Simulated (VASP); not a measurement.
Runs of VASP 6.6.1 on RbBr. The structure is trigonal, space group R3m (No. 160). The conventional cell has a = 5.497 Å, b = 5.497 Å, c = 13.538 Å, α = 90.00°, β = 90.00°, γ = 120.00°. Within 4.4 Å of Rb (site symmetry 3m) lie 4 Br at 3.37 Å. Br (site symmetry 3m) has 4 Rb at 3.37 Å within 4.4 Å. 

| task | level | cell | cutoff (eV) | grid for exact exchange (PRECFOCK) | share of exact exchange | screening parameter | gap on the mesh (eV) | pressure (GPa) |
| --- | --- | --- | --- | --- | --- | --- | --- | --- |
| relaxation of cell and atoms | PBE | relaxed | 600 | - | - | - | 4.04 | 0.0 |
| single point | PBE | as given | 520 | - | - | - | 4.05 | 0.0 |
| single point | HSE06 | as given | 520 | Normal | 0.25 | 0.2079 1/Å | (a) | -0.1 |
| single point | r2SCAN | as given | 520 | - | - | - | 4.63 | -0.1 |

Alike in all rows: potentials or basis VASP PAW PBE potentials, release 64 (Rb_sv, Br); no spin polarisation; k mesh 6 × 6 × 6; smearing gaussian 0.02 eV.

Problem. Fill in the values left out.

Solution. (a) 5.15.

Caveats: the PAW data sets were made with another functional, which shifts forces and pressure a little (at least some runs).

A k mesh can miss the band edges, and the runs leave out spin-orbit coupling on Br, Rb.

Time and hardware: 4 timed runs behind this (inputs of 2 atoms) needed 44 s to 40 min of wall time each, on 1 to 4 MPI ranks of Intel Xeon Platinum 8175M (Skylake/Cascade Lake) or Intel Xeon Platinum 8559C (Emerald Rapids). The hosts were shared, so the times are rough.
